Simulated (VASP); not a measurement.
A run of VASP 6.6.1 is set up as follows.

Contents of INCAR:

```
PREC = Accurate
ENCUT = 520
EDIFF = 1E-7
ISMEAR = 0
SIGMA = 0.05
LREAL = False
LASPH = True
NELM = 100
ALGO = Normal
ISIF = 2
LWAVE = False
LCHARG = False
GGA = PE
NBANDS = 35
```

File KPOINTS:

```
regular mesh
0
Gamma
  6 6 8
```

POSCAR

```
SnO2
1.0
    4.8277049966      0.0000000000      0.0362077875
    0.0000000000      4.8277049966      0.0000000000
    0.0242849321      0.0000000000      3.2379909407
Sn O
2 4
Direct
    0.0000000000      0.0000000000      0.0000000000
    0.5000000000      0.5000000000      0.5000000000
    0.3066050867      0.3066050867      0.0000000000
    0.1933949133      0.8066050867      0.5000000000
    0.6933949133      0.6933949133      0.0000000000
    0.8066050867      0.1933949133      0.5000000000
```

Potentials or basis: VASP PAW PBE potentials, release 64 (Sn_d, O).

Command:

```sh
$ cat potpaw_PBE.64/Sn_d/POTCAR potpaw_PBE.64/O/POTCAR > POTCAR
$ mpirun -np 1 vasp_std > vasp.out
```

(1) Estimate the pressure.

(2) What does it give for the largest force?

Results:

(1) 0.6 GPa.

(2) 0.070 eV/Å.

Caveat: the cell differs from its parent crystal (strain +0.0150 x Voigt [0, 0, 0, 0, 1, 0]).

Run time: the PBE single point behind this (6 atoms in its input) needed 6.1 min of wall time on one MPI rank of Intel Xeon 8259CL. The host was shared with other jobs, which can slow a run.
